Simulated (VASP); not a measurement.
A run of VASP 6.6.1:

INCAR

```
PREC     = Accurate       # precision mode
ENCUT    = 500            # plane-wave cutoff, eV
EDIFF    = 1E-7           # SCF threshold, eV
ISMEAR   = -1             # smearing method
SIGMA    = 0.15           # smearing width, eV
LREAL    = F              # projectors in reciprocal space
LASPH    = T              # aspherical terms in the spheres
NELM     = 120            # most SCF steps
ALGO     = Normal         # electronic algorithm
ISIF     = 3              # what is computed and relaxed
LWAVE    = F              # write WAVECAR
LCHARG   = F              # write CHGCAR
GGA      = RP             # functional
IBRION   = 2              # ionic algorithm
NSW      = 80             # ionic steps
EDIFFG   = -0.001         # ionic threshold
GGA_COMPAT= F            
NELMIN   = 4
```

The input KPOINTS:

```
regular mesh
0
Gamma
  16 16 16
```

Contents of POSCAR:

```
W
1.0
   -1.5981232391      1.5981232391      1.5981232391
    1.5981232391     -1.5981232391      1.5981232391
    1.5981232391      1.5981232391     -1.5981232391
W
1
Direct
    0.0000000000      0.0000000000      0.0000000000
```

Potentials or basis: VASP PAW PBE potentials, release 64 (W_sv).

Run with:

```sh
$ cat potpaw_PBE.64/W_sv/POTCAR > POTCAR
$ mpirun -np 1 vasp_std > vasp.out
```

Hardware: 1 thread of Intel Xeon 8481C, on a shared host.

Task: Estimate the wall time of this run.

Result: Wall time 40 s on 1 thread of Intel Xeon 8481C, on a shared host, peak memory 0.15 GiB. Counts: scf iterations 31, k points 145, ion steps 4.
